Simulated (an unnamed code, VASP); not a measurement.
**Al in VASP and in the unnamed code**

```
CELL_PARAMETERS angstrom
-3.98273 3.98273 0.00000
-3.98273 0.00000 3.98273
0.00000 3.98273 3.98273
ATOMIC_POSITIONS crystal
Al 0.02093 0.97907 0.02093
Al 0.50000 0.00000 0.00000
Al 0.00000 0.50000 0.00000
Al 0.00000 0.00000 0.50000
Al 0.50000 0.50000 0.00000
Al 0.50000 0.00000 0.50000
Al 0.00000 0.50000 0.50000
Al 0.50000 0.50000 0.50000
```

Alike in both runs: task single point; functional PBE; dispersion D3(BJ); k mesh 14 × 14 × 14; occupations gaussian, width 0.15 eV; no spin polarisation.

```csv
,VASP,unnamed code
version,VASP 6.6.1,unnamed code
potentials or method,"VASP PAW PBE potentials, release 64 (Al)","scalar-relativistic, plane waves, PAW"
plane-wave cutoff (eV),520,420
valence electrons in the cell,24,24
```

|  | VASP | unnamed code | unnamed code less VASP |
| --- | --- | --- | --- |
| gap on the k mesh at the Fermi level (eV) | none | none | - |
| pressure (GPa) | 0.3 | 0.3 | +0.04 |
| rms of the force components (eV/Å) | 0.238 | 0.238 | 0.0000 |

Atom by atom the forces differ by 0.000 eV/Å (rms over components). A gap of «none» marks a metal or a gap that the smearing closes.

Run times:

- unnamed code: 12 s of wall time on 1 thread of an AMD EPYC 9R45 (Zen 5), started by `dft run input.yaml --threads 1 --pin off --max-ram 2560MiB --backend cpu --events-out ev --progress --plain --runs-dir out`.

Each run was timed once on a host shared with other jobs, which can slow it. A time includes anything else that the run computed. The unnamed code was a development build. These times show the scale of the cost.
